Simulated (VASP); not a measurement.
# BN in VASP: further runs

BN is run at these levels: PBE+D3(BJ); tasks: single point.

Everything below comes from runs of VASP 6.6.1. Logs are shortened: lines on timing, memory, paths and dates and some standing lists are left out, and cuts for length are marked.

**1. The cell of the first run**

The cell holds a slab with vacuum, 2 atoms: a = 2.320 Å, b = 2.320 Å, c = 28.000 Å, α = 90.00°, β = 90.00°, γ = 120.00°.

**2. Single point, PBE+D3(BJ)**

INCAR reads:

```
SYSTEM = BN
PREC = Accurate ; ENCUT = 520
EDIFF = 1E-6 ; ISMEAR = 0
SIGMA = 0.02 ; LREAL = .False.
LASPH = .True. ; NELM = 120
ALGO = Normal ; ISIF = 2
LWAVE = .False. ; LCHARG = .False.
LDIPOL = .True. ; IDIPOL = 3
DIPOL = 0.5 0.5 0.500 ; GGA = PE
IVDW = 12 ; NBANDS = 11
GGA_COMPAT = .False. ; NELMDL = -8
```

KPOINTS reads:

```
Automatic mesh
0
Gamma
  12 12 1
  0 0 0
```

POSCAR reads:

```
BN
1.0
    2.3200000000      0.0000000000      0.0000000000
   -1.1600000000      2.0091789368      0.0000000000
    0.0000000000      0.0000000000     28.0000000000
B N
1 1
Direct
    0.3333333333      0.6666666667      0.5051071429
    0.6666666667      0.3333333333      0.4948928571
```

Potentials or basis: VASP PAW PBE potentials, release 64 (B, N).

The run is started by

```
$ cat potpaw_PBE.64/B/POTCAR potpaw_PBE.64/N/POTCAR > POTCAR
$ mpirun -np 1 vasp_std > vasp.out
```

OUTCAR:

```text
SYSTEM = BN
   PREC = Accurate
   ENCUT = 520
   EDIFF = 1E-6
   ISMEAR = 0
   LREAL = .False.
   LASPH = .True.
   NELM = 120
   ISIF = 2
   GGA = PE
   IVDW = 12
   NELMDL = -8
 IVDW          = 12

 ion  position               nearest neighbor table
   1  0.333  0.667  0.505-   2 1.37   2 1.37   2 1.37
   2  0.667  0.333  0.495-   1 1.37   1 1.37   1 1.37

  LATTYP: Found a hexagonal cell.
 ALAT       =     2.3200000000
 C/A-ratio  =    12.0689655172

  Lattice vectors:

 A1 = (   2.3200000000,   0.0000000000,   0.0000000000)
 A2 = (  -1.1600000000,   2.0091789368,   0.0000000000)
 A3 = (   0.0000000000,   0.0000000000,  28.0000000000)

Analysis of symmetry for initial positions (statically):
=====================================================================
 Subroutine PRICEL returns:
 Original cell was already a primitive cell.

 Routine SETGRP: Setting up the symmetry group for a
 hexagonal supercell.

 Subroutine GETGRP returns: Found  6 space group operations
 (whereof  6 operations were pure point group operations)
 out of a pool of 24 trial point group operations.

The static configuration has the point symmetry C_3v.

Analysis of symmetry for dynamics (positions and initial velocities):
=====================================================================
 Subroutine PRICEL returns:
 Original cell was already a primitive cell.

 Routine SETGRP: Setting up the symmetry group for a
 hexagonal supercell.

 Subroutine GETGRP returns: Found  6 space group operations
 (whereof  6 operations were pure point group operations)
 out of a pool of 24 trial point group operations.

The dynamic configuration has the point symmetry C_3v.

 Subroutine INISYM returns: Found  6 space group operations
 (whereof  6 operations are pure point group operations),
 and found     1 'primitive' translations

----------------------------------------------------------------------------------------

                                     Primitive cell

  volume of cell :     130.5163

  direct lattice vectors                    reciprocal lattice vectors
     2.320000000  0.000000000  0.000000000     0.431034483  0.248857875  0.000000000
    -1.160000000  2.009178937  0.000000000     0.000000000  0.497715749  0.000000000
     0.000000000  0.000000000 28.000000000     0.000000000  0.000000000  0.035714286

  length of vectors
     2.320000000  2.320000000 28.000000000     0.497715749  0.497715749  0.035714286

  position of ions in fractional coordinates (direct lattice)
     0.333333333  0.666666667  0.505107143
     0.666666667  0.333333333  0.494892857

  ion indices of the primitive-cell ions
   primitive index   ion index
                 1           1
                 2           2

----------------------------------------------------------------------------------------

 KPOINTS: Automatic mesh

Automatic generation of k-mesh.
 Grid dimensions read from file:
 generate k-points for:   12   12    1

 Generating k-lattice:

  Cartesian coordinates                     Fractional coordinates (reciprocal lattice)
     0.035919540  0.020738156  0.000000000     0.083333333  0.000000000  0.000000000
     0.000000000  0.041476312  0.000000000     0.000000000  0.083333333  0.000000000
     0.000000000  0.000000000  0.035714286     0.000000000  0.000000000  1.000000000

  Length of vectors
     0.041476312  0.041476312  0.035714286

  Shift w.r.t. Gamma in fractional coordinates (k-lattice)
     0.000000000  0.000000000  0.000000000

 Subroutine IBZKPT returns following result:
 ===========================================

 Found     19 irreducible k-points:

 Following reciprocal coordinates:
            Coordinates               Weight
  0.000000  0.000000  0.000000      1.000000
  0.083333  0.000000  0.000000      6.000000
  0.166667  0.000000  0.000000      6.000000
  0.250000  0.000000  0.000000      6.000000
  0.333333  0.000000  0.000000      6.000000
  0.416667  0.000000  0.000000      6.000000
[... 11 lines left out ...]
  0.333333  0.250000  0.000000     12.000000
  0.333333  0.333333  0.000000      2.000000
   k-points           NKPTS =     19   k-points in BZ     NKDIM =     19   number of bands    NBANDS=     11
   number of dos      NEDOS =    301   number of ions     NIONS =      2
   total plane-waves  NPLWV =  68040
   dimension x,y,z NGX =    18 NGY =   18 NGZ =  210
   dimension x,y,z NGXF=    36 NGYF=   36 NGZF=  420
   ions per type =               1   1
   NGX,Y,Z   is equivalent  to a cutoff of  12.90, 12.90, 12.47 a.u.
   NGXF,Y,Z  is equivalent  to a cutoff of  25.80, 25.80, 24.94 a.u.
 SYSTEM =  BN
   PREC   = accura    normal or accurate (medium, high low for compatibility)
   ISTART =      0    job   : 0-new  1-cont  2-samecut
   ICHARG =      2    charge: 1-file 2-atom 10-const
   ISPIN  =      1    spin polarized calculation?
   LNONCOLLINEAR =      F non collinear calculations
   LSORBIT =      F    spin-orbit coupling
   LASPH  =      T    aspherical Exc in radial PAW
   ENCUT  =  520.0 eV  38.22 Ry    6.18 a.u.   4.31  4.31 52.06*2*pi/ulx,y,z
   NELM   =    120;   NELMIN=  2; NELMDL= -8     # of ELM steps
   EDIFF  = 0.1E-05   stopping-criterion for ELM
   LREAL  =      F    real-space projection
   EDIFFG = 0.1E-04   stopping-criterion for IOM
   NSW    =      0    number of steps for IOM
   IBRION =     -1    ionic relax: 0-MD 1-quasi-New 2-CG
   NFREE  =      0    steps in history (QN), initial steepest desc. (CG)
   ISIF   =      2    stress and relaxation
   ISYM   =      2    0-nonsym 1-usesym 2-fastsym
   POTIM  = 0.5000    time-step for ionic-motion
   TEBEG  =    0.0;   TEEND  =   0.0 temperature during run
   PSTRESS=    0.0 pullay stress
   NELECT =       8.0000    total number of electrons
   NUPDOWN=      -1.0000    fix difference up-down
   EMIN   =  10.00;   EMAX   =-10.00  energy-range for DOS
   EFERMI =   0.00;   METHOD = LEGACY
   ISMEAR =     0;   SIGMA  =   0.02  broadening in eV -4-tet -1-fermi 0-gaus
   EFERMI_NEDOS =   21; number of points for ismear=-14 and -15
   IALGO  =     38    algorithm
   IMIX   =      4    mixing-type and parameters
     AMIX     =   0.40;   BMIX     =  1.00
     AMIX_MAG =   1.60;   BMIX_MAG =  1.00
  volume/ion in A,a.u.               =      65.26       440.38
  Fermi-wavevector in a.u.,A,eV,Ry     =   0.645481  1.219782  5.668804  0.416645
  Thomas-Fermi vector in A             =   1.713151
   LORBIT       =      0    0 simple, 1 ext, 2 COOP (PROOUT), +10 PAW based schemes
   GGA     = PE    functional components
   LHFCALC =     F    Hartree Fock is set to
   AEXX    =    0.0000 exact exchange contribution
   IVDW    =    12    specifies the selected vdW correction
   LEPSILON=     F    determine dielectric tensor
   LRPA    =     F    only Hartree local field effects (RPA)
 non-spin polarized calculation
 Gauss-broadening in eV      SIGMA  =   0.02
  energy-cutoff  :      520.00
  volume of cell :      130.52
 maximum number of plane-waves:      3603
 NGX is ok and might be reduce to    18
   NGX =  9   NGY =  9   NGZ =105

 dipolmoment           0.000000      0.000000      0.000000 electrons x Angstroem

 number of electron       7.9999997 magnetization

 dipolmoment           0.000000      0.000000     -0.059522 electrons x Angstroem

 Free energy of the ion-electron system (eV)
  ---------------------------------------------------
  ext. energy  EPLUGINS =         0.00000000
  ---------------------------------------------------
  free energy    TOTEN  =       -16.24793813 eV

  energy without entropy =      -16.24793813  energy(sigma->0) =      -16.24793813

 E-fermi :  -4.2736     XC(G=0):  -1.6382

 val. band max:       -4.4290656520   @ k =   0.3333   0.3333   0.0000
 cond. band min:      -1.2846628365   @ k =   0.0000   0.0000   0.0000
 fundamental gap:      3.1444028156
 Fermi energy:        -4.2735733900

 k-point     1 :       0.0000    0.0000    0.0000
  band No.  band energies     occupation
      1     -23.3715      2.00000
      2     -10.8279      2.00000
      3      -4.6846      2.00000
      4      -4.6846      2.00000
      5      -1.2847      0.00000
      6       0.0160      0.00000
      7       0.6375      0.00000
      8       1.4876      0.00000
      9       1.9921      0.00000
     10       2.5919      0.00000
     11       2.8105      0.00000

 k-point     2 :       0.0833    0.0000    0.0000
  band No.  band energies     occupation
      1     -23.2109      2.00000
      2     -10.6214      2.00000
      3      -5.3457      2.00000
      4      -5.0143      2.00000
      5      -1.0422      0.00000
      6       0.2733      0.00000
      7       0.8905      0.00000
      8       1.7419      0.00000
      9       2.2466      0.00000
     10       2.8468      0.00000
     11       3.0599      0.00000

 k-point     3 :       0.1667    0.0000    0.0000
  band No.  band energies     occupation
      1     -22.7356      2.00000
      2     -10.0238      2.00000
      3      -6.9959      2.00000
      4      -5.8062      2.00000
      5      -0.3624      0.00000
      6       1.0422      0.00000
      7       1.6406      0.00000
      8       2.4994      0.00000
      9       3.0056      0.00000
     10       3.6053      0.00000
     11       3.7961      0.00000
[... 197 lines left out ...]
 k-point    18 :       0.3333    0.2500    0.0000
  band No.  band energies     occupation
      1     -18.9027      2.00000
      2     -13.1803      2.00000
      3     -10.9535      2.00000
      4      -4.8113      2.00000
      5       0.4981      0.00000
      6       7.5067      0.00000
      7       9.0637      0.00000
      8       9.6306      0.00000
      9      10.2642      0.00000
     10      10.9859      0.00000
     11      11.4375      0.00000

 k-point    19 :       0.3333    0.3333    0.0000
  band No.  band energies     occupation
      1     -18.6107      2.00000
      2     -13.1273      2.00000
      3     -11.6259      2.00000
      4      -4.4291      2.00000
      5       0.3802      0.00000
      6       7.2607      0.00000
      7      10.6940      0.00000
      8      11.3029      0.00000
      9      11.9245      0.00000
     10      12.3815      0.00000
     11      12.4287      0.00000

------------------------ aborting loop because EDIFF is reached ----------------------------------------

 vacuum level on the upper side and lower side of the slab       (xc-potential included)        -1.143         1.124

 Edisp (eV)   -0.17186

 E8    (eV) :    -0.0550

  FORCE on cell =-STRESS in cart. coord.  units (eV):
  Direction    XX          YY          ZZ          XY          YZ          ZX
  --------------------------------------------------------------------------------------
  -------------------------------------------------------------------------------------
  Total      10.20662    10.20662    -1.02704     0.00000     0.00000     0.00000
  in kB     125.29327   125.29327   -12.60768     0.00000     0.00000     0.00000
  external pressure =       79.33 kB  Pullay stress =        0.00 kB

 VOLUME and BASIS-vectors are now :
 -----------------------------------------------------------------------------
  energy-cutoff  :      520.00
  volume of cell :      130.52
      direct lattice vectors                 reciprocal lattice vectors
     2.320000000  0.000000000  0.000000000     0.431034483  0.248857875  0.000000000
    -1.160000000  2.009178937  0.000000000     0.000000000  0.497715749  0.000000000
     0.000000000  0.000000000 28.000000000     0.000000000  0.000000000  0.035714286

 POSITION                                       TOTAL-FORCE (eV/Angst)
 -----------------------------------------------------------------------------------
     -0.00000      1.33945     14.14300         0.000000      0.000000     -3.516167
      1.16000      0.66973     13.85700        -0.000000      0.000000      3.516167
 -----------------------------------------------------------------------------------
    total drift:                                0.000000     -0.000000     -0.000177

  FREE ENERGIE OF THE ION-ELECTRON SYSTEM (eV)
  ---------------------------------------------------
  free  energy   TOTEN  =       -16.4198015051 eV

  energy  without entropy=      -16.4198015051  energy(sigma->0) =      -16.41980151

 vacuum level on the upper side and lower side of the slab        -0.114         2.198
```

It took 35 s on 1 thread of AMD EPYC 7R13 (Zen 3), shared host; peak memory 0.22 GiB.

What came out:

| Quantity | Value |
| --- | --- |
| Free energy | -16.4198 eV |
| Largest force | 3.516 eV/Å |
| Band gap on the k mesh | 3.14 eV (least direct gap 3.40 eV) |
| Dispersion energy per atom | -0.086 eV |

Forces on the atoms (eV/Å):
```
B    0.000  0.000 -3.516
N    0.000  0.000  3.516
```

Levels at points of the mesh, in eV from the valence-band top:
| k point | band 2 | band 3 | band 4 | band 5 | band 6 | band 7 |
| --- | --- | --- | --- | --- | --- | --- |
| (0.00, 0.00, 0.00) | -6.40 | -0.26 | -0.26 | 3.14 | 4.45 | 5.07 |
| (0.50, 0.00, 0.00) | -9.55 | -3.72 | -1.05 | 4.40 | 11.21 | 12.86 |

**3. Single point, PBE+D3(BJ)**

INCAR reads:

```
ALGO     = Normal         # electronic algorithm
DIPOL    = 0.5 0.5 0.500
EDIFF    = 1E-6           # SCF threshold, eV
ENCUT    = 520            # plane-wave cutoff, eV
GGA      = PE             # functional
GGA_COMPAT= F            
IDIPOL   = 3            
ISIF     = 2              # what is computed and relaxed
ISMEAR   = 0              # smearing method
IVDW     = 12             # dispersion correction
LASPH    = T              # aspherical terms in the spheres
LCHARG   = T              # write CHGCAR
LDIPOL   = T            
LELF     = T              # ELF
LREAL    = F              # projectors in reciprocal space
LVACPOTAV= T            
LVHAR    = T            
LWAVE    = F              # write WAVECAR
NBANDS   = 11             # bands
NELM     = 120            # most SCF steps
NELMDL   = -8           
PREC     = Accurate       # precision mode
SIGMA    = 0.02           # smearing width, eV
```

KPOINTS reads:

```
k-points
0
Gamma
  12 12 1
```

POSCAR reads:

```
BN
1.0
    2.3200000000      0.0000000000      0.0000000000
   -1.1600000000      2.0091789368      0.0000000000
    0.0000000000      0.0000000000     28.0000000000
B N
1 1
Direct
    0.3333333333      0.6666666667      0.5101964286
    0.6666666667      0.3333333333      0.4898035714
```

Potentials or basis: VASP PAW PBE potentials, release 64 (B, N).

The run is started by

```
$ cat potpaw_PBE.64/B/POTCAR potpaw_PBE.64/N/POTCAR > POTCAR
$ mpirun -np 1 vasp_std > vasp.out
```

Wall time 46 s (1 thread of AMD EPYC 7R13 (Zen 3), shared host); peak memory 0.22 GiB.

Results (log left out):

```yaml
Free_energy: -14.7953 eV
Largest_force: 7.859 eV/Å
Band_gap_on_the_k_mesh: zero (filled and empty bands touch)
Dispersion_energy_per_atom: -0.085 eV
```

Forces in eV/Å, atoms in the order of the input:
```
B    0.000  0.000 -7.859
N    0.000  0.000  7.859
```

Levels at points of the mesh, in eV from the Fermi level:
```tsv
k point	band 1	band 2	band 3	band 4	band 5	band 6	band 7	band 8
(0.00, 0.00, 0.00)	-19.93	-7.82	-0.01	-0.01	-0.01	2.45	3.01	3.95
(0.50, 0.00, 0.00)	-15.64	-10.26	-3.39	-2.58	1.46	7.83	11.04	11.45
```

**4. Single point, PBE+D3(BJ)**

INCAR reads:

```
ALGO     = Normal         # electronic algorithm
DIPOL    = 0.5 0.5 0.500
EDIFF    = 1E-6           # SCF threshold, eV
ENCUT    = 520            # plane-wave cutoff, eV
GGA      = PE             # functional
GGA_COMPAT= False        
IDIPOL   = 3            
ISIF     = 2              # what is computed and relaxed
ISMEAR   = 0              # smearing method
IVDW     = 12             # dispersion correction
LASPH    = True           # aspherical terms in the spheres
LCHARG   = False          # write CHGCAR
LDIPOL   = True         
LREAL    = False          # projectors in reciprocal space
LWAVE    = False          # write WAVECAR
NBANDS   = 11             # bands
NELM     = 120            # most SCF steps
NELMDL   = -8           
PREC     = Accurate       # precision mode
SIGMA    = 0.02           # smearing width, eV
```

KPOINTS is that of step 3.

POSCAR reads:

```
BN
1.0
    2.3200000000      0.0000000000      0.0000000000
   -1.1600000000      2.0091789368      0.0000000000
    0.0000000000      0.0000000000     28.0000000000
B N
1 1
Direct
    0.3333333333      0.6666666667      0.5153035714
    0.6666666667      0.3333333333      0.4846964286
```

The run is started by

```
$ cat potpaw_PBE.64/B/POTCAR potpaw_PBE.64/N/POTCAR > POTCAR
$ mpirun -np 1 vasp_std > vasp.out
```

It took 37 s on 1 thread of AMD EPYC 7R13 (Zen 3), shared host; peak memory 0.21 GiB.

It converged, with:

| Item | Value |
| --- | --- |
| Free energy | -12.5895 eV |
| Largest force | 7.299 eV/Å |
| Band gap on the k mesh | zero (bands 4 and 5 overlap by 1.68 eV) |
| Dispersion energy per atom | -0.085 eV |

Forces in eV/Å, atoms in the order of the input:
```
B    0.000  0.000 -7.299
N    0.000  0.000  7.299
```

Levels at points of the mesh, in eV from the Fermi level:
```csv
k point,band 1,band 2,band 3,band 4,band 5,band 6,band 7,band 8,band 9
"(0.00, 0.00, 0.00)",-19.16,-7.74,-1.17,1.68,1.68,4.08,4.88,5.74,6.67
"(0.50, 0.00, 0.00)",-14.51,-9.20,-2.69,-1.45,0.78,5.95,11.84,11.90,12.19
```

**5. Single point, PBE+D3(BJ)**

INCAR reads:

```
PREC = Accurate
ENCUT = 520
EDIFF = 1E-6
ISMEAR = 0
SIGMA = 0.02
LREAL = False
LASPH = True
NELM = 120
ALGO = Normal
ISIF = 2
LWAVE = False
LCHARG = False
LDIPOL = True
IDIPOL = 3
DIPOL = 0.5 0.5 0.500
GGA = PE
IVDW = 12
NBANDS = 11
GGA_COMPAT = False
NELMDL = -8
```

KPOINTS reads:

```
regular mesh
0
Gamma
  12 12 1
```

POSCAR reads:

```
BN
1.0
    2.3200000000      0.0000000000      0.0000000000
   -1.1600000000      2.0091789368      0.0000000000
    0.0000000000      0.0000000000     28.0000000000
B N
1 1
Direct
    0.3333333333      0.6666666667      0.5025535714
    0.6666666667      0.3333333333      0.4974464286
```

The run is started by

```
$ cat potpaw_PBE.64/B/POTCAR potpaw_PBE.64/N/POTCAR > POTCAR
$ mpirun -np 1 vasp_std > vasp.out
```

Run time: 38 s. Hardware: 1 thread of AMD EPYC 7R13 (Zen 3), shared host; peak memory 0.21 GiB.

Results (log left out):

```
Free energy                : -16.7860 eV
Largest force              : 1.653 eV/Å
Band gap on the k mesh     : 3.88 eV (least direct gap 4.69 eV)
Dispersion energy per atom : -0.086 eV
```

Forces in eV/Å, atoms in the order of the input:
```
B    0.000  0.000 -1.653
N    0.000  0.000  1.653
```

Levels at points of the mesh, in eV from the valence-band top:
| k point | band 1 | band 2 | band 3 | band 4 | band 5 | band 6 | band 7 | band 8 | band 9 |
| --- | --- | --- | --- | --- | --- | --- | --- | --- | --- |
| (0.00, 0.00, 0.00) | -19.07 | -6.52 | -0.82 | -0.82 | 3.88 | 4.95 | 5.43 | 5.85 | 6.21 |
| (0.50, 0.00, 0.00) | -15.24 | -9.77 | -4.29 | -1.13 | 4.97 | 11.79 | 13.16 | 13.75 | 14.25 |

**6. Overview**

| cell | gap on the mesh (eV) | largest force (eV/Å) |
| --- | --- | --- |
| as given, atomic positions A | 3.14 | 3.52 |
| as given, atomic positions B | none | 7.86 |
| as given, atomic positions C | none | 7.30 |
| as given, atomic positions D | 3.88 | 1.65 |

Alike in all rows: task single point; level PBE+D3(BJ); potentials or basis VASP PAW PBE potentials, release 64 (B, N); no spin polarisation; k mesh 12 × 12 × 1; cutoff (eV) 520; smearing gaussian 0.02 eV.

Total energies depend on the potentials used, so only differences within one code and one set of settings carry meaning.
